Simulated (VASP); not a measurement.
# ZnSe (I-4m2) in VASP: single point with PBE

Aim: the single point of ZnSe with PBE.

Program: VASP 6.6.1. These are calculated values, not measurements. Logs are shortened: lines on timing, memory, paths and dates and some standing lists are left out, and cuts for length are marked.

## (1) The cell of the first run

The typed cell holds 2 atoms: a = 4.053 Å, b = 5.731 Å, c = 4.053 Å, α = 45.01°, β = 60.01°, γ = 45.01°.

## (2) Single point, PBE

The input, INCAR:

```
PREC     = Accurate       # precision mode
ENCUT    = 500            # plane-wave cutoff, eV
EDIFF    = 1E-6           # SCF threshold, eV
ISMEAR   = 0              # smearing method
SIGMA    = 0.05           # smearing width, eV
LREAL    = F              # projectors in reciprocal space
LASPH    = T              # aspherical terms in the spheres
NELM     = 120            # most SCF steps
ALGO     = Normal         # electronic algorithm
ISIF     = 2              # what is computed and relaxed
LWAVE    = F              # write WAVECAR
LCHARG   = F              # write CHGCAR
GGA      = PE             # functional
NBANDS   = 16             # bands
GGA_COMPAT= F
```

The input, KPOINTS:

```
Automatic mesh
0
Gamma
  8 8 8
```

The input, POSCAR:

```
ZnSe
1.0
    0.5928845555      2.0270609152      3.4596246992
    4.0525190552     -0.0000106059      4.0525198605
    3.4596232109      2.0270602322      0.5928852384
Zn Se
1 1
Direct
    0.1250008892     -0.2500006009      0.1250009940
    0.6249991108      1.0000006009      0.6249990060
```

Potentials or basis: VASP PAW PBE potentials, release 64 (Zn, Se).

Launch:

```
> cat potpaw_PBE.64/Zn/POTCAR potpaw_PBE.64/Se/POTCAR > POTCAR
> mpirun -np 1 vasp_std > vasp.out
```

OUTCAR:

```text
PREC = Accurate
   ENCUT = 500
   EDIFF = 1E-6
   ISMEAR = 0
   LREAL = F
   LASPH = T
   NELM = 120
   ISIF = 2
   GGA = PE

 ion  position               nearest neighbor table
   1  0.125  0.750  0.125-   2 2.48   2 2.48   2 2.48   2 2.48
   2  0.625  0.000  0.625-   1 2.48   1 2.48   1 2.48   1 2.48

  LATTYP: Found a body centered orthorhombic cell.
 ALAT       =     4.0541317533
 B/A-ratio  =     1.0000122104
 C/A-ratio  =     1.4136511411

  Lattice vectors:

 A1 = (  -0.5928845555,  -2.0270609152,  -3.4596246992)
 A2 = (  -3.4596344997,   2.0270715211,  -0.5928951613)
 A3 = (   3.4596232109,   2.0270602322,   0.5928852384)

Analysis of symmetry for initial positions (statically):
=====================================================================
 Subroutine PRICEL returns:
 Original cell was already a primitive cell.

 Routine SETGRP: Setting up the symmetry group for a
 body centered orthorhombic supercell.

 Subroutine GETGRP returns: Found  4 space group operations
 (whereof  2 operations were pure point group operations)
 out of a pool of  8 trial point group operations.

The static configuration has the point symmetry C_1h.
 The point group associated with its full space group is C_2v.

Analysis of symmetry for dynamics (positions and initial velocities):
=====================================================================
 Subroutine PRICEL returns:
 Original cell was already a primitive cell.

 Routine SETGRP: Setting up the symmetry group for a
 body centered orthorhombic supercell.

 Subroutine GETGRP returns: Found  4 space group operations
 (whereof  2 operations were pure point group operations)
 out of a pool of  8 trial point group operations.

The dynamic configuration has the point symmetry C_1h.
 The point group associated with its full space group is C_2v.

 Subroutine INISYM returns: Found  4 space group operations
 (whereof  2 operations are pure point group operations),
 and found     1 'primitive' translations

----------------------------------------------------------------------------------------

                                     Primitive cell

  volume of cell :      47.0989

  direct lattice vectors                    reciprocal lattice vectors
     0.592884555  2.027060915  3.459624699    -0.174413865  0.246661880  0.174414476
     4.052519055 -0.000010606  4.052519861     0.123379702 -0.246661294  0.123379726
     3.459623211  2.027060232  0.592885238     0.174414570  0.246661998 -0.174413889

  length of vectors
     4.053330866  5.731127979  4.053329354     0.348830459  0.302137223  0.348830601

  position of ions in fractional coordinates (direct lattice)
     0.125000889  0.749999399  0.125000994
     0.624999111  0.000000601  0.624999006

  ion indices of the primitive-cell ions
   primitive index   ion index
                 1           1
                 2           2

----------------------------------------------------------------------------------------

 KPOINTS: Automatic mesh

Automatic generation of k-mesh.
 Grid dimensions read from file:
 generate k-points for:    8    8    8

 Generating k-lattice:

  Cartesian coordinates                     Fractional coordinates (reciprocal lattice)
    -0.021801733  0.030832735  0.021801810     0.125000000 -0.000000000  0.000000000
     0.015422463 -0.030832662  0.015422466     0.000000000  0.125000000  0.000000000
     0.021801821  0.030832750 -0.021801736     0.000000000  0.000000000  0.125000000

  Length of vectors
     0.043603807  0.037767153  0.043603825

  Shift w.r.t. Gamma in fractional coordinates (k-lattice)
     0.000000000  0.000000000  0.000000000

 Subroutine IBZKPT returns following result:
 ===========================================

 Found     95 irreducible k-points:

 Following reciprocal coordinates:
            Coordinates               Weight
  0.000000  0.000000  0.000000      1.000000
  0.125000 -0.000000  0.000000      4.000000
  0.250000 -0.000000  0.000000      4.000000
  0.375000  0.000000 -0.000000      4.000000
  0.500000 -0.000000  0.000000      2.000000
  0.000000  0.125000  0.000000      4.000000
[... 16 lines left out ...]
  0.125000  0.375000  0.000000      8.000000
  0.250000  0.375000  0.000000      8.000000
 [... further k-points ...]
   k-points           NKPTS =     95   k-points in BZ     NKDIM =     95   number of bands    NBANDS=     16
   number of dos      NEDOS =    301   number of ions     NIONS =      2
   total plane-waves  NPLWV =  37800
   dimension x,y,z NGX =    30 NGY =   42 NGZ =   30
   dimension x,y,z NGXF=    60 NGYF=   84 NGZF=   60
   ions per type =               1   1
   NGX,Y,Z   is equivalent  to a cutoff of  12.30, 12.18, 12.30 a.u.
   NGXF,Y,Z  is equivalent  to a cutoff of  24.61, 24.37, 24.61 a.u.
 SYSTEM =  unknown system
   PREC   = accura    normal or accurate (medium, high low for compatibility)
   ISTART =      0    job   : 0-new  1-cont  2-samecut
   ICHARG =      2    charge: 1-file 2-atom 10-const
   ISPIN  =      1    spin polarized calculation?
   LNONCOLLINEAR =      F non collinear calculations
   LSORBIT =      F    spin-orbit coupling
   LASPH  =      T    aspherical Exc in radial PAW
   ENCUT  =  500.0 eV  36.75 Ry    6.06 a.u.   7.39 10.45  7.39*2*pi/ulx,y,z
   NELM   =    120;   NELMIN=  2; NELMDL= -5     # of ELM steps
   EDIFF  = 0.1E-05   stopping-criterion for ELM
   LREAL  =      F    real-space projection
   EDIFFG = 0.1E-04   stopping-criterion for IOM
   NSW    =      0    number of steps for IOM
   IBRION =     -1    ionic relax: 0-MD 1-quasi-New 2-CG
   NFREE  =      0    steps in history (QN), initial steepest desc. (CG)
   ISIF   =      2    stress and relaxation
   ISYM   =      2    0-nonsym 1-usesym 2-fastsym
   POTIM  = 0.5000    time-step for ionic-motion
   TEBEG  =    0.0;   TEEND  =   0.0 temperature during run
   PSTRESS=    0.0 pullay stress
   NELECT =      18.0000    total number of electrons
   NUPDOWN=      -1.0000    fix difference up-down
   EMIN   =  10.00;   EMAX   =-10.00  energy-range for DOS
   EFERMI =   0.00;   METHOD = LEGACY
   ISMEAR =     0;   SIGMA  =   0.05  broadening in eV -4-tet -1-fermi 0-gaus
   EFERMI_NEDOS =   21; number of points for ismear=-14 and -15
   IALGO  =     38    algorithm
   IMIX   =      4    mixing-type and parameters
     AMIX     =   0.40;   BMIX     =  1.00
     AMIX_MAG =   1.60;   BMIX_MAG =  1.00
  volume/ion in A,a.u.               =      23.55       158.92
  Fermi-wavevector in a.u.,A,eV,Ry     =   1.188033  2.245057 19.203578  1.411423
  Thomas-Fermi vector in A             =   2.324172
   LORBIT       =      0    0 simple, 1 ext, 2 COOP (PROOUT), +10 PAW based schemes
   GGA     = PE    functional components
   LHFCALC =     F    Hartree Fock is set to
   AEXX    =    0.0000 exact exchange contribution
   IVDW    =     0    specifies the selected vdW correction
   LEPSILON=     F    determine dielectric tensor
   LRPA    =     F    only Hartree local field effects (RPA)
 non-spin polarized calculation
 Gauss-broadening in eV      SIGMA  =   0.05
  energy-cutoff  :      500.00
  volume of cell :       47.10
 maximum number of plane-waves:      1243
 NGX is ok and might be reduce to    30

 number of electron      18.0000009 magnetization

 Free energy of the ion-electron system (eV)
  ---------------------------------------------------
  ext. energy  EPLUGINS =         0.00000000
  ---------------------------------------------------
  free energy    TOTEN  =        -6.03231034 eV

  energy without entropy =       -6.03231034  energy(sigma->0) =       -6.03231034

 E-fermi :   1.5995     XC(G=0):  -9.1661

 val. band max:        1.3264536336   @ k =   0.0000   0.0000   0.0000
 cond. band min:       2.4793348627   @ k =   0.0000   0.0000   0.0000
 fundamental gap:      1.1528812291
 Fermi energy:         1.5995371880

 k-point     1 :       0.0000    0.0000    0.0000
  band No.  band energies     occupation
      1     -11.7199      2.00000
      2      -5.1019      2.00000
      3      -5.1019      2.00000
      4      -5.1018      2.00000
      5      -4.7625      2.00000
      6      -4.7625      2.00000
[... 8 lines left out ...]
     15      12.7105      0.00000
     16      12.7175      0.00000

 k-point     2 :       0.1250   -0.0000    0.0000
  band No.  band energies     occupation
      1     -11.5944      2.00000
      2      -5.1066      2.00000
      3      -5.0742      2.00000
      4      -5.0740      2.00000
      5      -4.7727      2.00000
      6      -4.7560      2.00000
[... 8 lines left out ...]
     15      12.4047      0.00000
     16      12.9330      0.00000

 k-point     3 :       0.2500   -0.0000    0.0000
  band No.  band energies     occupation
      1     -11.2691      2.00000
      2      -5.1002      2.00000
      3      -4.9996      2.00000
      4      -4.9993      2.00000
      5      -4.7849      2.00000
      6      -4.7404      2.00000
[... 8 lines left out ...]
     15      13.5683      0.00000
     16      14.8835      0.00000

 k-point     4 :       0.3750    0.0000   -0.0000
  band No.  band energies     occupation
      1     -10.9053      2.00000
      2      -5.0671      2.00000
      3      -4.9115      2.00000
      4      -4.9112      2.00000
      5      -4.7248      2.00000
      6      -4.7206      2.00000
[... 8 lines left out ...]
     15      14.5131      0.00000
     16      16.5645      0.00000
[... 324 lines left out ...]
 k-point    22 :      -0.0000    0.3750    0.0000
  band No.  band energies     occupation
      1     -11.1107      2.00000
      2      -5.0293      2.00000
      3      -5.0291      2.00000
      4      -4.8482      2.00000
      5      -4.7527      2.00000
      6      -4.7526      2.00000
[... 8 lines left out ...]
     15      12.7916      0.00000
     16      12.7927      0.00000

 k-point    23 :       0.1250    0.3750    0.0000
  band No.  band energies     occupation
      1     -11.2248      2.00000
      2      -5.0354      2.00000
      3      -5.0302      2.00000
      4      -4.9774      2.00000
      5      -4.7728      2.00000
      6      -4.7440      2.00000
[... 8 lines left out ...]
     15      12.5645      0.00000
     16      13.6156      0.00000

 k-point    24 :       0.2500    0.3750    0.0000
  band No.  band energies     occupation
      1     -11.2248      2.00000
      2      -5.0354      2.00000
      3      -5.0302      2.00000
      4      -4.9774      2.00000
      5      -4.7728      2.00000
      6      -4.7440      2.00000
[... 8 lines left out ...]
     15      12.5645      0.00000
     16      13.6156      0.00000

 [... further k-points ...]

------------------------ aborting loop because EDIFF is reached ----------------------------------------

  FORCE on cell =-STRESS in cart. coord.  units (eV):
  Direction    XX          YY          ZZ          XY          YZ          ZX
  --------------------------------------------------------------------------------------
  -------------------------------------------------------------------------------------
  Total        0.0632514      0.0617101      0.0632514     -0.0000003     -0.0000002      0.0020000
  in kB        2.1516406      2.0992106      2.1516416     -0.0000090     -0.0000078      0.0680335
  external PRESSURE =       2.1341643 kB  Pullay stress =       0.0000000 kB

 VOLUME and BASIS-vectors are now :
 -----------------------------------------------------------------------------
  energy-cutoff  :      500.00
  volume of cell :       47.10
      direct lattice vectors                 reciprocal lattice vectors
     0.592884555  2.027060915  3.459624699    -0.174413865  0.246661880  0.174414476
     4.052519055 -0.000010606  4.052519861     0.123379702 -0.246661294  0.123379726
     3.459623211  2.027060232  0.592885238     0.174414570  0.246661998 -0.174413889

 POSITION                                       TOTAL-FORCE (eV/Angst)
 -----------------------------------------------------------------------------------
      3.54595      0.50676      3.54595         0.000029     -0.000000      0.000029
      2.53282      2.53382      2.53282        -0.000029      0.000000     -0.000029
 -----------------------------------------------------------------------------------
    total drift:                                0.000085      0.002890     -0.000003

  FREE ENERGIE OF THE ION-ELECTRON SYSTEM (eV)
  ---------------------------------------------------
  free  energy   TOTEN  =        -6.0323103387 eV

  energy  without entropy=       -6.0323103387  energy(sigma->0) =       -6.03231034
```

It took 3.3 min on 1 thread of Intel Xeon 8259CL, shared host; peak memory 0.2 GiB.

What came out:

```
Free energy            : -6.0323 eV
Pressure               : 0.2 GPa
Band gap on the k mesh : 1.15 eV
```
